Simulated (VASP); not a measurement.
# Fe in VASP: single point with LDA

Aim: the single point of Fe with LDA.

Everything below comes from runs of VASP 6.6.1. Logs are shortened: lines on timing, memory, paths and dates and some standing lists are left out, and cuts for length are marked.

**1. The cell of the first run**

The cell holds a slab with vacuum, 4 atoms: a = 4.170 Å, b = 3.803 Å, c = 17.204 Å, α = 90.00°, β = 90.00°, γ = 90.00°.

**2. Single point, LDA, collinear spin, ferromagnetic start**

Contents of INCAR:

```
SYSTEM = Fe
ALGO = Normal
DIPOL = 0.5 0.5 0.500
EDIFF = 1E-6
ENCUT = 520
GGA = CA
IDIPOL = 3
ISIF = 2
ISMEAR = -1
ISPIN = 2
LASPH = .True.
LCHARG = .False.
LDIPOL = .True.
LMAXMIX = 4
LORBIT = 11
LREAL = .False.
LWAVE = .False.
MAGMOM = 2.5 2.5 2.5 2.5
NBANDS = 28
NELM = 150
PREC = Accurate
SIGMA = 0.05
```

Contents of KPOINTS:

```
k-points
0
Gamma
  8 9 1
  0 0 0
```

Contents of POSCAR:

```
Fe
1.0
    4.1699572726      0.0000000000      0.0000000000
    0.0000000000      3.8034093599      0.0000000000
    0.0000000000      0.0000000000     17.2038000000
Fe
4
Direct
   -0.0004535189      0.7500000000      0.4644312039
    0.5004535189      0.2500000000      0.4644312039
    0.4995485158      0.7500000000      0.5355687961
    1.0004514842      0.2500000000      0.5355687961
```

Potentials or basis: VASP PAW LDA potentials, release 64 (Fe).

Command:

```bash
$ cat potpaw_LDA.64/Fe/POTCAR > POTCAR
$ mpirun -np 1 vasp_std > vasp.out
```

OUTCAR:

```text
SYSTEM = Fe
   EDIFF = 1E-6
   ENCUT = 520
   GGA = CA
   ISIF = 2
   ISMEAR = -1
   ISPIN = 2
   LASPH = .True.
   LORBIT = 11
   LREAL = .False.
   NELM = 150
   PREC = Accurate

 ion  position               nearest neighbor table
   1  1.000  0.750  0.464-   4 2.26   4 2.26   3 2.42   3 2.42   2 2.82   2 2.82   2 2.82   2 2.82

   2  0.500  0.250  0.464-   3 2.26   3 2.26   4 2.42   4 2.42   1 2.82   1 2.82   1 2.82   1 2.82

   3  0.500  0.750  0.536-   2 2.26   2 2.26   1 2.42   1 2.42   4 2.82   4 2.82   4 2.82   4 2.82

   4  0.000  0.250  0.536-   1 2.26   1 2.26   2 2.42   2 2.42   3 2.82   3 2.82   3 2.82   3 2.82

  LATTYP: Found a simple orthorhombic cell.
 ALAT       =     3.8034093599
 B/A-ratio  =     1.0963735107
 C/A-ratio  =     4.5232575229

  Lattice vectors:

 A1 = (   0.0000000000,  -3.8034093599,   0.0000000000)
 A2 = (   4.1699572726,   0.0000000000,   0.0000000000)
 A3 = (   0.0000000000,   0.0000000000,  17.2038000000)

Analysis of symmetry for initial positions (statically):
=====================================================================
 Subroutine PRICEL returns:
 Original cell was already a primitive cell.

 Routine SETGRP: Setting up the symmetry group for a
 simple orthorhombic supercell.

 Subroutine GETGRP returns: Found  8 space group operations
 (whereof  2 operations were pure point group operations)
 out of a pool of  8 trial point group operations.

The static configuration has the point symmetry S_2 .
 The point group associated with its full space group is D_2h.

Analysis of symmetry for dynamics (positions and initial velocities):
=====================================================================
 Subroutine PRICEL returns:
 Original cell was already a primitive cell.

 Routine SETGRP: Setting up the symmetry group for a
 simple orthorhombic supercell.

 Subroutine GETGRP returns: Found  8 space group operations
 (whereof  2 operations were pure point group operations)
 out of a pool of  8 trial point group operations.

The dynamic configuration has the point symmetry S_2 .
 The point group associated with its full space group is D_2h.

Analysis of structural, dynamic, and magnetic symmetry:
=====================================================================
 Subroutine PRICEL returns:
 Original cell was already a primitive cell.

 Routine SETGRP: Setting up the symmetry group for a
 simple orthorhombic supercell.

 Subroutine GETGRP returns: Found  8 space group operations
 (whereof  2 operations were pure point group operations)
 out of a pool of  8 trial point group operations.

The overall configuration has the point symmetry S_2 .
 The point group associated with its full space group is D_2h.

 Subroutine INISYM returns: Found  8 space group operations
 (whereof  2 operations are pure point group operations),
 and found     1 'primitive' translations

----------------------------------------------------------------------------------------

                                     Primitive cell

  volume of cell :     272.8532

  direct lattice vectors                    reciprocal lattice vectors
     4.169957273  0.000000000  0.000000000     0.239810611  0.000000000  0.000000000
     0.000000000  3.803409360  0.000000000     0.000000000  0.262922001  0.000000000
     0.000000000  0.000000000 17.203800000     0.000000000  0.000000000  0.058126693

  length of vectors
     4.169957273  3.803409360 17.203800000     0.239810611  0.262922001  0.058126693

  position of ions in fractional coordinates (direct lattice)
     0.999546481  0.750000000  0.464431204
     0.500453519  0.250000000  0.464431204
     0.499548516  0.750000000  0.535568796
     0.000451484  0.250000000  0.535568796

  ion indices of the primitive-cell ions
   primitive index   ion index
                 1           1
                 2           2
                 3           3
                 4           4

----------------------------------------------------------------------------------------

 KPOINTS: k-points

Automatic generation of k-mesh.
 Grid dimensions read from file:
 generate k-points for:    8    9    1

[... 43 lines left out ...]
  0.375000  0.444444  0.000000      4.000000
   k-points           NKPTS =     25   k-points in BZ     NKDIM =     25   number of bands    NBANDS=     28
   number of dos      NEDOS =    301   number of ions     NIONS =      4
   total plane-waves  NPLWV = 114688
   dimension x,y,z NGX =    32 NGY =   28 NGZ =  128
   dimension x,y,z NGXF=    64 NGYF=   56 NGZF=  256
   ions per type =               4
   NGX,Y,Z   is equivalent  to a cutoff of  12.76, 12.24, 12.37 a.u.
   NGXF,Y,Z  is equivalent  to a cutoff of  25.52, 24.48, 24.74 a.u.
 SYSTEM =  Fe
   PREC   = accura    normal or accurate (medium, high low for compatibility)
   ISTART =      0    job   : 0-new  1-cont  2-samecut
   ICHARG =      2    charge: 1-file 2-atom 10-const
   ISPIN  =      2    spin polarized calculation?
   LNONCOLLINEAR =      F non collinear calculations
   LSORBIT =      F    spin-orbit coupling
   LASPH  =      T    aspherical Exc in radial PAW
   ENCUT  =  520.0 eV  38.22 Ry    6.18 a.u.   7.75  7.07 31.99*2*pi/ulx,y,z
   NELM   =    150;   NELMIN=  2; NELMDL= -5     # of ELM steps
   EDIFF  = 0.1E-05   stopping-criterion for ELM
   LREAL  =      F    real-space projection
   EDIFFG = 0.1E-04   stopping-criterion for IOM
   NSW    =      0    number of steps for IOM
   IBRION =     -1    ionic relax: 0-MD 1-quasi-New 2-CG
   NFREE  =      0    steps in history (QN), initial steepest desc. (CG)
   ISIF   =      2    stress and relaxation
   ISYM   =      2    0-nonsym 1-usesym 2-fastsym
   POTIM  = 0.5000    time-step for ionic-motion
   TEBEG  =    0.0;   TEEND  =   0.0 temperature during run
   PSTRESS=    0.0 pullay stress
   NELECT =      32.0000    total number of electrons
   NUPDOWN=      -1.0000    fix difference up-down
   EMIN   =  10.00;   EMAX   =-10.00  energy-range for DOS
   EFERMI =   0.00;   METHOD = LEGACY
   ISMEAR =    -1;   SIGMA  =   0.05  broadening in eV -4-tet -1-fermi 0-gaus
   EFERMI_NEDOS =   21; number of points for ismear=-14 and -15
   IALGO  =     38    algorithm
   IMIX   =      4    mixing-type and parameters
     AMIX     =   0.40;   BMIX     =  1.00
     AMIX_MAG =   1.60;   BMIX_MAG =  1.00
  volume/ion in A,a.u.               =      68.21       460.33
  Fermi-wavevector in a.u.,A,eV,Ry     =   0.801337  1.514307  8.736856  0.642141
  Thomas-Fermi vector in A             =   1.908805
   LORBIT       =     11    0 simple, 1 ext, 2 COOP (PROOUT), +10 PAW based schemes
   GGA     = CA    functional components
   LHFCALC =     F    Hartree Fock is set to
   AEXX    =    0.0000 exact exchange contribution
   IVDW    =     0    specifies the selected vdW correction
   LEPSILON=     F    determine dielectric tensor
   LRPA    =     F    only Hartree local field effects (RPA)
 spin polarized calculation
  energy-cutoff  :      520.00
  volume of cell :      272.85
 maximum number of plane-waves:      7392
 NGX is ok and might be reduce to    32
   NGX = 15   NGY = 15   NGZ = 63

 dipolmoment           0.000000      0.000000      0.000000 electrons x Angstroem

 number of electron      31.9999995 magnetization       9.9944745

 number of electron      31.9999995 magnetization      10.6952524

 dipolmoment           0.000000      0.000000     -0.000000 electrons x Angstroem

 Free energy of the ion-electron system (eV)
  ---------------------------------------------------
  ext. energy  EPLUGINS =         0.00000000
  ---------------------------------------------------
  free energy    TOTEN  =       -30.44356979 eV

  energy without entropy =      -30.38972613  energy(sigma->0) =      -30.41664796

 E-fermi :  -2.6417     XC(G=0):  -3.4940

 val. band max:       -2.6483951372   @ k =   0.1250   0.4444   0.0000
 cond. band min:      -2.6344025938   @ k =   0.2500   0.1111   0.0000
 fundamental gap:      0.0139925433
 Fermi energy:        -2.6417034231

 spin component 1

 k-point     1 :       0.0000    0.0000    0.0000
  band No.  band energies     occupation
      1      -8.9746      1.00000
      2      -6.8377      1.00000
      3      -6.5256      1.00000
      4      -6.2042      1.00000
      5      -6.1545      1.00000
      6      -5.8785      1.00000
[... 733 lines left out ...]
     27       1.7035      0.00000
     28       2.1211      0.00000

 [... further k-points ...]

 spin component 2

 k-point     1 :       0.0000    0.0000    0.0000
  band No.  band energies     occupation
      1      -8.4397      1.00000
      2      -5.1248      1.00000
      3      -4.9617      1.00000
      4      -4.6893      1.00000
      5      -4.5474      1.00000
      6      -4.0378      1.00000
[... 733 lines left out ...]
     27       2.5637      0.00000
     28       2.7768      0.00000

 [... further k-points ...]

------------------------ aborting loop because EDIFF is reached ----------------------------------------

 vacuum level on the upper side and lower side of the slab       (xc-potential included)        -0.122        -0.122

  FORCE on cell =-STRESS in cart. coord.  units (eV):
  Direction    XX          YY          ZZ          XY          YZ          ZX
  --------------------------------------------------------------------------------------
  -------------------------------------------------------------------------------------
  Total       -7.2732359     -5.5926316     -0.5012903      0.0000000      0.0000000      0.0000000
  in kB      -42.7079960    -32.8395906     -2.9435458      0.0000000      0.0000000      0.0000000
  external PRESSURE =     -26.1637108 kB  Pullay stress =       0.0000000 kB

 VOLUME and BASIS-vectors are now :
 -----------------------------------------------------------------------------
  energy-cutoff  :      520.00
  volume of cell :      272.85
      direct lattice vectors                 reciprocal lattice vectors
     4.169957273  0.000000000  0.000000000     0.239810611  0.000000000  0.000000000
     0.000000000  3.803409360  0.000000000     0.000000000  0.262922001  0.000000000
     0.000000000  0.000000000 17.203800000     0.000000000  0.000000000  0.058126693

 POSITION                                       TOTAL-FORCE (eV/Angst)
 -----------------------------------------------------------------------------------
      4.16807      2.85256      7.98998         0.000843      0.000000      0.203260
      2.08687      0.95085      7.98998        -0.000843     -0.000000      0.203260
      2.08310      2.85256      9.21382         0.000843     -0.000000     -0.203260
      0.00188      0.95085      9.21382        -0.000843      0.000000     -0.203260
 -----------------------------------------------------------------------------------
    total drift:                               -0.000035      0.000000      0.000209

  FREE ENERGIE OF THE ION-ELECTRON SYSTEM (eV)
  ---------------------------------------------------
  free  energy   TOTEN  =       -30.4435697888 eV

  energy  without entropy=      -30.3897261334  energy(sigma->0) =      -30.41664796

 vacuum level on the upper side and lower side of the slab         1.749         1.749

 total charge

# of ion       s       p       d       tot
------------------------------------------
    1        0.483   0.364   6.264   7.111
    2        0.483   0.364   6.264   7.111
    3        0.483   0.364   6.264   7.111
    4        0.483   0.364   6.264   7.111
--------------------------------------------------
tot          1.933   1.456  25.057  28.445

 magnetization (x)

# of ion       s       p       d       tot
------------------------------------------
    1       -0.010  -0.004   2.554   2.540
    2       -0.010  -0.004   2.554   2.540
    3       -0.010  -0.004   2.554   2.540
    4       -0.010  -0.004   2.554   2.540
--------------------------------------------------
tot         -0.040  -0.016  10.215  10.160
```

It took 7.5 min on 1 thread of Intel Xeon Platinum 8259CL at 2.50GHz (Skylake/Cascade Lake), shared host; peak memory 0.45 GiB.

What came out:

```
Free energy                                           : -30.4436 eV
Largest force                                         : 0.203 eV/Å
Net moment                                            : 10.70 μB per cell
Site moments                                          : Fe +2.54 μB
Valence electrons inside the program's atomic spheres : Fe 7.11
```

Forces on the atoms (eV/Å):
```
Fe   0.001  0.000  0.203
Fe  -0.001  0.000  0.203
Fe   0.001  0.000 -0.203
Fe  -0.001  0.000 -0.203
```
